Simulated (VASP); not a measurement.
# ZnSe (F222) in VASP: single point with PBE

Aim: the single point of ZnSe with PBE.

Everything below comes from runs of VASP 6.6.1. Logs are shortened: lines on timing, memory, paths and dates and some standing lists are left out, and cuts for length are marked.

## Step 1: The cell of the first run

Symmetry: F222, No. 22, orthorhombic system. Conventional cell: a = 5.603 Å, b = 5.732 Å, c = 5.861 Å, α = 90.00°, β = 90.00°, γ = 90.00°. Within 3.3 Å of Zn (site symmetry 222) lie 4 Se at 2.48 Å. Se (site symmetry 222) has 4 Zn at 2.48 Å within 3.3 Å.

## Step 2: Single point, PBE (strain +0.0225 x Voigt [1, -1, 0, 0, 0, 0])

Contents of INCAR:

```
SYSTEM = ZnSe
  ALGO = Normal
  EDIFF = 1E-6
  ENCUT = 500
  GGA = PE
  GGA_COMPAT = .False.
  ISIF = 2
  ISMEAR = 0
  LASPH = .True.
  LCHARG = .False.
  LREAL = .False.
  LWAVE = .False.
  NBANDS = 16
  NELM = 120
  PREC = Accurate
  SIGMA = 0.05
```

Contents of KPOINTS:

```
k-points
0
Gamma
  8 8 8
  0 0 0
```

Contents of POSCAR:

```
ZnSe
1.0
    0.0000000000      2.8014369382      2.8659201414
    2.9304033446      0.0000000000      2.8659201414
    2.9304033446      2.8014369382      0.0000000000
Zn Se
1 1
Direct
    0.0000000000      0.0000000000      0.0000000000
    0.7500000000      0.7500000000      0.7500000000
```

Potentials or basis: VASP PAW PBE potentials, release 64 (Zn, Se).

Launch:

```
cat potpaw_PBE.64/Zn/POTCAR potpaw_PBE.64/Se/POTCAR > POTCAR
mpirun -np 1 vasp_std > vasp.out
```

OUTCAR:

```text
SYSTEM = ZnSe
   EDIFF = 1E-6
   ENCUT = 500
   GGA = PE
   ISIF = 2
   ISMEAR = 0
   LASPH = .True.
   LREAL = .False.
   NELM = 120
   PREC = Accurate

 ion  position               nearest neighbor table
   1  0.000  0.000  0.000-   2 2.48   2 2.48   2 2.48   2 2.48
   2  0.750  0.750  0.750-   1 2.48   1 2.48   1 2.48   1 2.48

  LATTYP: Found a face centered orthorhombic cell.
 ALAT       =     5.6028738764
 B/A-ratio  =     1.0230179028
 C/A-ratio  =     1.0460358056

  Lattice vectors:

 A1 = (  -2.9304033446,   0.0000000000,  -2.8659201414)
 A2 = (  -2.9304033446,   2.8014369382,   0.0000000000)
 A3 = (   0.0000000000,   2.8014369382,  -2.8659201414)

Analysis of symmetry for initial positions (statically):
=====================================================================
 Subroutine PRICEL returns:
 Original cell was already a primitive cell.

 Routine SETGRP: Setting up the symmetry group for a
 face centered orthorhombic supercell.

 Subroutine GETGRP returns: Found  4 space group operations
 (whereof  4 operations were pure point group operations)
 out of a pool of  8 trial point group operations.

The static configuration has the point symmetry D_2 .

Analysis of symmetry for dynamics (positions and initial velocities):
=====================================================================
 Subroutine PRICEL returns:
 Original cell was already a primitive cell.

 Routine SETGRP: Setting up the symmetry group for a
 face centered orthorhombic supercell.

 Subroutine GETGRP returns: Found  4 space group operations
 (whereof  4 operations were pure point group operations)
 out of a pool of  8 trial point group operations.

The dynamic configuration has the point symmetry D_2 .

 Subroutine INISYM returns: Found  4 space group operations
 (whereof  4 operations are pure point group operations),
 and found     1 'primitive' translations

----------------------------------------------------------------------------------------

                                     Primitive cell

  volume of cell :      47.0546

  direct lattice vectors                    reciprocal lattice vectors
     0.000000000  2.801436938  2.865920141    -0.170624976  0.178479834  0.174464038
     2.930403345  0.000000000  2.865920141     0.170624976 -0.178479834  0.174464038
     2.930403345  2.801436938  0.000000000     0.170624976  0.178479834 -0.174464038
[... 77 lines left out ...]
   ICHARG =      2    charge: 1-file 2-atom 10-const
   ISPIN  =      1    spin polarized calculation?
   LNONCOLLINEAR =      F non collinear calculations
   LSORBIT =      F    spin-orbit coupling
   LASPH  =      T    aspherical Exc in radial PAW
   ENCUT  =  500.0 eV  36.75 Ry    6.06 a.u.   7.31  7.47  7.39*2*pi/ulx,y,z
   NELM   =    120;   NELMIN=  2; NELMDL= -5     # of ELM steps
   EDIFF  = 0.1E-05   stopping-criterion for ELM
   LREAL  =      F    real-space projection
   EDIFFG = 0.1E-04   stopping-criterion for IOM
   NSW    =      0    number of steps for IOM
   IBRION =     -1    ionic relax: 0-MD 1-quasi-New 2-CG
   NFREE  =      0    steps in history (QN), initial steepest desc. (CG)
   ISIF   =      2    stress and relaxation
   ISYM   =      2    0-nonsym 1-usesym 2-fastsym
   POTIM  = 0.5000    time-step for ionic-motion
   TEBEG  =    0.0;   TEEND  =   0.0 temperature during run
   PSTRESS=    0.0 pullay stress
   NELECT =      18.0000    total number of electrons
   NUPDOWN=      -1.0000    fix difference up-down
   EMIN   =  10.00;   EMAX   =-10.00  energy-range for DOS
   EFERMI =   0.00;   METHOD = LEGACY
   ISMEAR =     0;   SIGMA  =   0.05  broadening in eV -4-tet -1-fermi 0-gaus
   EFERMI_NEDOS =   21; number of points for ismear=-14 and -15
   IALGO  =     38    algorithm
   IMIX   =      4    mixing-type and parameters
     AMIX     =   0.40;   BMIX     =  1.00
     AMIX_MAG =   1.60;   BMIX_MAG =  1.00
  volume/ion in A,a.u.               =      23.53       158.77
  Fermi-wavevector in a.u.,A,eV,Ry     =   1.188406  2.245762 19.215633  1.412309
  Thomas-Fermi vector in A             =   2.324536
   LORBIT       =      0    0 simple, 1 ext, 2 COOP (PROOUT), +10 PAW based schemes
   GGA     = PE    functional components
   LHFCALC =     F    Hartree Fock is set to
   AEXX    =    0.0000 exact exchange contribution
   IVDW    =     0    specifies the selected vdW correction
   LEPSILON=     F    determine dielectric tensor
   LRPA    =     F    only Hartree local field effects (RPA)
 non-spin polarized calculation
 Gauss-broadening in eV      SIGMA  =   0.05
  energy-cutoff  :      500.00
  volume of cell :       47.05
 maximum number of plane-waves:      1221
 NGX is ok and might be reduce to    30
   NGX = 15   NGY = 15   NGZ = 15

 number of electron      18.0000017 magnetization

 Free energy of the ion-electron system (eV)
  ---------------------------------------------------
  ext. energy  EPLUGINS =         0.00000000
  ---------------------------------------------------
  free energy    TOTEN  =        -6.02715755 eV

  energy without entropy =       -6.02715755  energy(sigma->0) =       -6.02715755

 E-fermi :   1.6691     XC(G=0):  -9.1719

 val. band max:        1.4085250521   @ k =   0.0000   0.0000   0.0000
 cond. band min:       2.4833885966   @ k =   0.0000   0.0000   0.0000
 fundamental gap:      1.0748635446
 Fermi energy:         1.6691019150

 k-point     1 :       0.0000    0.0000    0.0000
  band No.  band energies     occupation
      1     -11.7152      2.00000
      2      -5.1062      2.00000
      3      -5.0958      2.00000
      4      -5.0868      2.00000
      5      -4.7602      2.00000
      6      -4.7554      2.00000
[... 433 lines left out ...]
      3      -5.0109      2.00000
      4      -4.9263      2.00000
      5      -4.7495      2.00000
      6      -4.7343      2.00000
[... 8 lines left out ...]
     15      13.0415      0.00000
     16      13.5944      0.00000

 [... further k-points ...]
[... 5 lines left out ...]
  --------------------------------------------------------------------------------------
  -------------------------------------------------------------------------------------
  Total       -0.1644514      0.2901898      0.0876453      0.0000000      0.0000000      0.0000000
  in kB       -5.5994548      9.8807605      2.9842624      0.0000000      0.0000000      0.0000000
  external PRESSURE =       2.4218561 kB  Pullay stress =       0.0000000 kB

 VOLUME and BASIS-vectors are now :
 -----------------------------------------------------------------------------
  energy-cutoff  :      500.00
  volume of cell :       47.05
      direct lattice vectors                 reciprocal lattice vectors
     0.000000000  2.801436938  2.865920141    -0.170624976  0.178479834  0.174464038
     2.930403345  0.000000000  2.865920141     0.170624976 -0.178479834  0.174464038
     2.930403345  2.801436938  0.000000000     0.170624976  0.178479834 -0.174464038

 POSITION                                       TOTAL-FORCE (eV/Angst)
 -----------------------------------------------------------------------------------
      0.00000      0.00000      0.00000         0.000000      0.000000     -0.000000
      4.39561      4.20216      4.29888        -0.000000     -0.000000      0.000000
 -----------------------------------------------------------------------------------
    total drift:                                0.000001     -0.000001      0.000001

  FREE ENERGIE OF THE ION-ELECTRON SYSTEM (eV)
  ---------------------------------------------------
  free  energy   TOTEN  =        -6.0271575512 eV

  energy  without entropy=       -6.0271575512  energy(sigma->0) =       -6.02715755
```

OSZICAR:

```text
N       E                     dE             d eps       ncg     rms          rms(c)
DAV:   1     0.852785587414E+02    0.85279E+02   -0.85343E+03  3040   0.123E+03
DAV:   2    -0.111542957803E+01   -0.86394E+02   -0.81049E+02  3456   0.245E+02
DAV:   3    -0.627831128727E+01   -0.51629E+01   -0.51453E+01  3664   0.593E+01
DAV:   4    -0.631769161048E+01   -0.39380E-01   -0.39377E-01  3872   0.560E+00
DAV:   5    -0.631787962988E+01   -0.18802E-03   -0.18802E-03  3824   0.346E-01    0.447E+00
DAV:   6    -0.604533386882E+01    0.27255E+00   -0.53454E-01  4488   0.232E+01    0.343E+00
DAV:   7    -0.602696433070E+01    0.18370E-01   -0.14960E-01  3616   0.341E+00    0.147E+00
DAV:   8    -0.602679681584E+01    0.16751E-03   -0.42466E-03  4000   0.618E-01    0.437E-01
DAV:   9    -0.602705409241E+01   -0.25728E-03   -0.10652E-03  3648   0.245E-01    0.676E-02
DAV:  10    -0.602715453956E+01   -0.10045E-03   -0.15484E-04  4040   0.944E-02    0.176E-02
DAV:  11    -0.602715626341E+01   -0.17239E-05   -0.28359E-05  3584   0.424E-02    0.483E-03
DAV:  12    -0.602715745351E+01   -0.11901E-05   -0.36417E-06  4032   0.123E-02    0.318E-03
DAV:  13    -0.602715755125E+01   -0.97734E-07   -0.59169E-07  2976   0.595E-03
   1 F= -.60271576E+01 E0= -.60271576E+01  d E =-.882337E-16
```

stdout:

```text
POSCAR found type information on POSCAR ZnSe
 POSCAR found :  2 types and       2 ions
 scaLAPACK will be used
 LDA part: xc-table for (Slater+PW92), standard interpolation
 POSCAR, INCAR and KPOINTS ok, starting setup
 FFT: planning ... GRIDC
 FFT: planning ... GRID_SOFT
 FFT: planning ... GRID
 WAVECAR not read
 entering main loop
```

Run time: 51 s. Hardware: 1 thread of Intel Xeon Platinum 8259CL at 2.50GHz (Skylake/Cascade Lake), shared host; peak memory 0.22 GiB.

Results:

| Property | Result |
| --- | --- |
| Free energy | -6.0272 eV |
| Pressure | 0.2 GPa |
| Band gap on the k mesh | 1.07 eV |

Caveat: the cell differs from its parent crystal (strain +0.0225 x Voigt [1, -1, 0, 0, 0, 0]).
